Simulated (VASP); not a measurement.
Set up this calculation in VASP 6.6.1, as the native input.

- Task: single point
- Functional: PBE
- Potentials or basis: VASP PAW PBE potentials, release 64 (Sn_d, O)
- Cutoff: 520 eV
- k mesh: 6 × 6 × 1
- Occupations: gaussian, width 0.01 eV
- Spin: no spin polarisation
- Dipole correction: yes
- Further INCAR settings: ALGO = Normal; EDIFF = 1e-06; NBANDS = 20; NELMDL = -8

The structure of SnO2 lies in POSCAR:

```
SnO2
1.0
    3.0620983143      0.0000000000      0.0000000000
   -1.5310491572      2.6518549290      0.0000000000
    0.0000000000      0.0000000000     28.8864204808
Sn O
1 2
Direct
    0.3333333333      0.6666666667      0.3115650832
    0.6666666667      0.3333333333      0.3533667837
    0.6666666667      0.3333333333      0.2697633827
```

The input as run:

INCAR

```
SYSTEM = SnO2
PREC = Accurate
ENCUT = 520
EDIFF = 1E-6
ISMEAR = 0
SIGMA = 0.01
LREAL = .False.
LASPH = .True.
NELM = 120
ALGO = Normal
ISIF = 2
LWAVE = .False.
LCHARG = .False.
LDIPOL = .True.
IDIPOL = 3
DIPOL = 0.5 0.5 0.312
GGA = PE
NBANDS = 20
GGA_COMPAT = .False.
NELMDL = -8
```

KPOINTS

```
Automatic mesh
0
Gamma
  6 6 1
  0 0 0
```

Potentials or basis: VASP PAW PBE potentials, release 64 (Sn_d, O).

Command:

```console
$ cat potpaw_PBE.64/Sn_d/POTCAR potpaw_PBE.64/O/POTCAR > POTCAR
$ mpirun -np 1 vasp_std > vasp.out
```

Results of the run:

```yaml
Largest_force: 0.722 eV/Å
Band_gap_on_the_k_mesh: 0.64 eV (least direct gap 1.35 eV)
```

Caveat: semilocal functionals underestimate gaps, and a narrow one can read as zero; spin-orbit coupling is left out, which moves the levels of the heavy elements.

It took 37 s on 1 thread of Intel(R) Xeon(R) Platinum 8375C CPU @ 2.90GHz (Ice Lake) (shared host), peak memory 0.34 GiB.
